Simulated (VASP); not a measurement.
Write the native input for VASP 6.6.1 that does the following.

| Item | Value |
| --- | --- |
| Task | relaxation of cell and atoms |
| Functional | PBE |
| Potentials or basis | VASP PAW PBE potentials, release 64 (Si, Ir_sv_GW, O) |
| Cutoff | 600 eV |
| k mesh | 6 × 4 × 4 |
| Occupations | gaussian, width 0.1 eV |
| Spin | no spin polarisation |
| Dipole correction | no |
| Second run | valence_matched |
| Further INCAR settings | ALGO = Normal; EDIFF = 1e-07; IBRION = 2; EDIFFG = -0.04; NSW = 90; ISIF = 3 |

The structure of SiIrO lies in POSCAR:

```
SiIrO
1.0
    2.7175151047      0.0000000000      0.0000000000
    0.0000000000      3.7703972835      0.0000000000
   -0.5464257041      0.0000000000      3.7543543477
Si Ir O
1 1 1
Direct
    0.4559489649      0.5000000000      0.3137640149
    0.6401199530      0.0000000000      0.6570226700
    0.9039310821      0.5000000000      0.0292133152
```

One way to write it, as run:

INCAR

```
SYSTEM = SiIrO
PREC = Accurate
ENCUT = 600
EDIFF = 1E-7
ISMEAR = 0
SIGMA = 0.1
LREAL = .FALSE.
LASPH = .TRUE.
NELM = 120
ALGO = Normal
ISIF = 3
LWAVE = .FALSE.
LCHARG = .FALSE.
GGA = PE
IBRION = 2
NSW = 90
EDIFFG = -0.04
GGA_COMPAT = .FALSE.
NELMIN = 4
```

KPOINTS

```
Automatic mesh
0
G
  6 4 4
  0 0 0
```

Potentials or basis: VASP PAW PBE potentials, release 64 (Si, Ir_sv_GW, O).

The run is started by

```console
$ cat potpaw_PBE.64/Si/POTCAR potpaw_PBE.64/Ir_sv_GW/POTCAR potpaw_PBE.64/O/POTCAR > POTCAR
$ mpirun -np 1 vasp_std > vasp.out
```

It gave:

| Quantity | Value |
| --- | --- |
| Relaxed volume | 13.81 Å³/atom |
| Relaxed cell | a = 2.650 Å, b = 3.467 Å, c = 4.683 Å, α = 90.00°, β = 105.67°, γ = 90.00° |
| Space group after relaxing (to 0.05 Å) | Pm (No. 6) |
| Energy gained by relaxing | 169.5 meV/atom |
| Ionic steps | 20 |
| Pressure after relaxing | 0.0 GPa |
| Largest force after relaxing | 0.027 eV/Å |

Caveat: the k points lie up to 0.45 Å⁻¹ apart in the final cell; an odd number of electrons without spin polarisation forces a metal; a magnetic or distorted state may lie lower.

Run time: 3.9 min on 1 thread of Intel(R) Xeon(R) Platinum 8488C (Sapphire Rapids), on a shared host, peak memory 0.19 GiB.
